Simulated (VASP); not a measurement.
# TaN in VASP: single point with PBE

Aim: the single point of TaN with PBE.

Program: VASP 6.6.1. These are calculated values, not measurements. Logs are shortened: lines on timing, memory, paths and dates and some standing lists are left out, and cuts for length are marked.

**1. The cell of the first run**

The cell holds a slab with vacuum, 4 atoms: a = 3.123 Å, b = 3.123 Å, c = 16.208 Å, α = 90.00°, β = 90.00°, γ = 90.00°.

**2. Single point, PBE**

File INCAR:

```
SYSTEM = TaN
PREC = Accurate
ENCUT = 520
EDIFF = 1E-6
ISMEAR = 1
SIGMA = 0.1
LREAL = .False.
LASPH = .True.
NELM = 120
ALGO = Normal
ISIF = 2
LWAVE = .False.
LCHARG = .False.
LDIPOL = .True.
IDIPOL = 3
DIPOL = 0.5 0.5 0.500
GGA = PE
NBANDS = 24
GGA_COMPAT = .False.
NELMDL = -8
```

File KPOINTS:

```
regular mesh
0
Gamma
  12 12 1
  0 0 0
```

File POSCAR:

```
TaN
1.0
    3.1228099931      0.0000000000      0.0000000000
    0.0000000000      3.1228099931      0.0000000000
    0.0000000000      0.0000000000     16.2081601007
Ta N
2 2
Direct
    0.0000000000      0.0000000000      0.4398993044
    0.5000000000      0.5000000000      0.5601006958
    0.5000000000      0.5000000000      0.4243441835
    0.0000000000      1.0000000000      0.5756558162
```

Potentials or basis: VASP PAW PBE potentials, release 64 (Ta_pv, N).

Command:

```sh
$ cat potpaw_PBE.64/Ta_pv/POTCAR potpaw_PBE.64/N/POTCAR > POTCAR
$ mpirun -np 1 vasp_std > vasp.out
```

OUTCAR:

```text
SYSTEM = TaN
   PREC = Accurate
   ENCUT = 520
   EDIFF = 1E-6
   ISMEAR = 1
   LREAL = .False.
   LASPH = .True.
   NELM = 120
   ISIF = 2
   GGA = PE
   NELMDL = -8

 ion  position               nearest neighbor table
   1  0.000  0.000  0.440-   4 2.20   3 2.22   3 2.22   3 2.22   3 2.22   2 2.94   2 2.94   2 2.94
                             2 2.94
   2  0.500  0.500  0.560-   3 2.20   4 2.22   4 2.22   4 2.22   4 2.22   1 2.94   1 2.94   1 2.94
                             1 2.94
   3  0.500  0.500  0.424-   2 2.20   1 2.22   1 2.22   1 2.22   1 2.22
   4  0.000  0.000  0.576-   1 2.20   2 2.22   2 2.22   2 2.22   2 2.22

  LATTYP: Found a simple tetragonal cell.
 ALAT       =     3.1228099931
 C/A-ratio  =     5.1902485699

  Lattice vectors:

 A1 = (   3.1228099931,   0.0000000000,   0.0000000000)
 A2 = (   0.0000000000,   3.1228099931,   0.0000000000)
 A3 = (   0.0000000000,   0.0000000000,  16.2081601007)

Analysis of symmetry for initial positions (statically):
=====================================================================
 Subroutine PRICEL returns:
 Original cell was already a primitive cell.

 Routine SETGRP: Setting up the symmetry group for a
 simple tetragonal supercell.

 Subroutine GETGRP returns: Found 16 space group operations
 (whereof  8 operations were pure point group operations)
 out of a pool of 16 trial point group operations.

The static configuration has the point symmetry C_4v.
 The point group associated with its full space group is D_4h.

Analysis of symmetry for dynamics (positions and initial velocities):
=====================================================================
 Subroutine PRICEL returns:
 Original cell was already a primitive cell.

 Routine SETGRP: Setting up the symmetry group for a
 simple tetragonal supercell.

 Subroutine GETGRP returns: Found 16 space group operations
 (whereof  8 operations were pure point group operations)
 out of a pool of 16 trial point group operations.

The dynamic configuration has the point symmetry C_4v.
 The point group associated with its full space group is D_4h.

 Subroutine INISYM returns: Found 16 space group operations
 (whereof  8 operations are pure point group operations),
 and found     1 'primitive' translations

----------------------------------------------------------------------------------------

                                     Primitive cell

[... 100 lines left out ...]
   ISIF   =      2    stress and relaxation
   ISYM   =      2    0-nonsym 1-usesym 2-fastsym
   POTIM  = 0.5000    time-step for ionic-motion
   TEBEG  =    0.0;   TEEND  =   0.0 temperature during run
   PSTRESS=    0.0 pullay stress
   NELECT =      32.0000    total number of electrons
   NUPDOWN=      -1.0000    fix difference up-down
   EMIN   =  10.00;   EMAX   =-10.00  energy-range for DOS
   EFERMI =   0.00;   METHOD = LEGACY
   ISMEAR =     1;   SIGMA  =   0.10  broadening in eV -4-tet -1-fermi 0-gaus
   EFERMI_NEDOS =   21; number of points for ismear=-14 and -15
   IALGO  =     38    algorithm
   IMIX   =      4    mixing-type and parameters
     AMIX     =   0.40;   BMIX     =  1.00
     AMIX_MAG =   1.60;   BMIX_MAG =  1.00
  volume/ion in A,a.u.               =      39.52       266.66
  Fermi-wavevector in a.u.,A,eV,Ry     =   0.961280  1.816556 12.572588  0.924059
  Thomas-Fermi vector in A             =   2.090638
   LORBIT       =      0    0 simple, 1 ext, 2 COOP (PROOUT), +10 PAW based schemes
   GGA     = PE    functional components
   LHFCALC =     F    Hartree Fock is set to
   AEXX    =    0.0000 exact exchange contribution
   IVDW    =     0    specifies the selected vdW correction
   LEPSILON=     F    determine dielectric tensor
   LRPA    =     F    only Hartree local field effects (RPA)
 non-spin polarized calculation
 Methfessel and Paxton  Order N= 1 SIGMA  =   0.10
  energy-cutoff  :      520.00
  volume of cell :      158.06
 maximum number of plane-waves:      4284
 NGX is ok and might be reduce to    24
   NGX = 11   NGY = 11   NGZ = 61

 dipolmoment           0.000000      0.000000     -0.000000 electrons x Angstroem

 number of electron      32.0000001 magnetization

 dipolmoment           0.000000      0.000000      0.000000 electrons x Angstroem

 Free energy of the ion-electron system (eV)
  ---------------------------------------------------
  ext. energy  EPLUGINS =         0.00000000
  ---------------------------------------------------
  free energy    TOTEN  =       -42.53618316 eV

  energy without entropy =      -42.53755912  energy(sigma->0) =      -42.53664181

 E-fermi :  -0.0149     XC(G=0):  -4.8883

 val. band max:       -0.0507048910   @ k =   0.4167   0.1667   0.0000
 cond. band min:       0.0771418516   @ k =   0.1667   0.1667   0.0000
 fundamental gap:      0.1278467426
 Fermi energy:        -0.0149375659

 k-point     1 :       0.0000    0.0000    0.0000
  band No.  band energies     occupation
      1     -35.8666      2.00000
      2     -35.5881      2.00000
      3     -35.5881      2.00000
      4     -35.3981      2.00000
      5     -35.3255      2.00000
      6     -35.3255      2.00000
[... 637 lines left out ...]
     23       4.0011      0.00000
     24       5.1477      0.00000

 [... further k-points ...]

------------------------ aborting loop because EDIFF is reached ----------------------------------------

 vacuum level on the upper side and lower side of the slab       (xc-potential included)        -0.319        -0.319

  FORCE on cell =-STRESS in cart. coord.  units (eV):
  Direction    XX          YY          ZZ          XY          YZ          ZX
  --------------------------------------------------------------------------------------
  -------------------------------------------------------------------------------------
  Total       -7.7232291     -7.7232291      0.0806259      0.0000000     -0.0000000      0.0000000
  in kB      -78.2861009    -78.2861009      0.8172596      0.0000000     -0.0000000      0.0000000
  external PRESSURE =     -51.9183140 kB  Pullay stress =       0.0000000 kB

 VOLUME and BASIS-vectors are now :
 -----------------------------------------------------------------------------
  energy-cutoff  :      520.00
  volume of cell :      158.06
      direct lattice vectors                 reciprocal lattice vectors
     3.122809993  0.000000000  0.000000000     0.320224414  0.000000000  0.000000000
     0.000000000  3.122809993  0.000000000     0.000000000  0.320224414  0.000000000
     0.000000000  0.000000000 16.208160101     0.000000000  0.000000000  0.061697318

 POSITION                                       TOTAL-FORCE (eV/Angst)
 -----------------------------------------------------------------------------------
      0.00000      0.00000      7.12996         0.000000     -0.000000     -0.033566
      1.56140      1.56140      9.07820         0.000000      0.000000      0.033566
      1.56140      1.56140      6.87784         0.000000      0.000000     -0.021155
      0.00000      0.00000      9.33032         0.000000     -0.000000      0.021155
 -----------------------------------------------------------------------------------
    total drift:                                0.000000     -0.000000      0.000010

  FREE ENERGIE OF THE ION-ELECTRON SYSTEM (eV)
  ---------------------------------------------------
  free  energy   TOTEN  =       -42.5361831592 eV

  energy  without entropy=      -42.5375591213  energy(sigma->0) =      -42.53664181

 vacuum level on the upper side and lower side of the slab         3.092         3.092
```

OSZICAR:

```text
N       E                     dE             d eps       ncg     rms          rms(c)
DAV:   1     0.244633439869E+03    0.24463E+03   -0.16688E+04  1552   0.113E+03
DAV:   2    -0.286306182756E+02   -0.27326E+03   -0.26103E+03  1784   0.301E+02
DAV:   3    -0.487799529184E+02   -0.20149E+02   -0.19698E+02  1768   0.758E+01
[... 14 lines left out ...]
DAV:  18    -0.425358925092E+02   -0.24866E-03   -0.50730E-05  1696   0.238E-02    0.580E-03
DAV:  19    -0.425360991105E+02   -0.20660E-03   -0.18857E-05  1432   0.121E-02    0.382E-03
DAV:  20    -0.425361576570E+02   -0.58547E-04   -0.37517E-06  1312   0.407E-03    0.170E-03
DAV:  21    -0.425361805094E+02   -0.22852E-04   -0.25572E-06  1264   0.283E-03    0.619E-04
DAV:  22    -0.425361826770E+02   -0.21676E-05   -0.25600E-07  1168   0.131E-03    0.209E-04
DAV:  23    -0.425361831592E+02   -0.48220E-06   -0.80287E-08   992   0.584E-04
   1 F= -.42536183E+02 E0= -.42536642E+02  d E =0.137596E-02
```

Wall time 4.4 min (1 thread of Intel Xeon 8481C, shared host); peak memory 0.3 GiB.

Results:

```yaml
Free_energy: -42.5362 eV
Largest_force: 0.034 eV/Å
Band_gap_on_the_k_mesh: zero (bands 16 and 17 overlap by 1.47 eV)
```

Forces in eV/Å, atoms in the order of the input:
```
Ta   0.000  0.000 -0.034
Ta   0.000  0.000  0.034
N    0.000  0.000 -0.021
N    0.000  0.000  0.021
```

Levels at points of the mesh, in eV from the Fermi level:
| k point | band 14 | band 15 | band 16 | band 17 | band 18 | band 19 |
| --- | --- | --- | --- | --- | --- | --- |
| (0.00, 0.00, 0.00) | -3.28 | -3.28 | -1.90 | -0.41 | -0.41 | -0.41 |
| (0.50, 0.00, 0.00) | -5.46 | 0.71 | 0.71 | 1.72 | 1.72 | 2.21 |
| (0.50, 0.50, 0.00) | -4.19 | -3.30 | -3.30 | 2.58 | 2.58 | 3.14 |

Caveat: spin-orbit coupling is left out, which moves the levels of the heavy elements.

The gap in the log of VASP goes by the Fermi energy; the results here count the filled bands.